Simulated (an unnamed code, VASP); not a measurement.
## Two plane-wave programs on Ti

```
Ti
1.0
     0.00000    2.68043    2.68043
     2.68043    0.00000    2.68043
     2.68043    2.68043    0.00000
Ti
2
Direct
  0.12500 0.12500 0.12500
  0.87500 0.87500 0.87500
```

Alike in both runs: task single point; functional LDA; k mesh 11 × 11 × 11; occupations fermi-dirac, width 0.1 eV; no spin polarisation.

|  | VASP | unnamed code |
| --- | --- | --- |
| version | VASP 6.6.1 | unnamed code |
| potentials or method | VASP PAW LDA potentials, release 64 (Ti_sv), cutoff 520 eV | plane waves (420 eV) with PAW, scalar-relativistic |
| valence electrons in the cell | 24 | 24 |

```tsv
	VASP	unnamed code	unnamed code less VASP
pressure (GPa)	0.7	0.0	-0.64
```

LDA's correlation is that of Perdew and Zunger in VASP and of Perdew and Wang (1992) in the unnamed code.

Cost of the runs:

- unnamed code: 1.1 s of wall time on 2 threads of an Arm Neoverse V1.

Each time is that of a single run on a host shared with other jobs, which can slow it. A time includes anything else that the run computed. The unnamed code was a development build. These times show the scale of the cost.
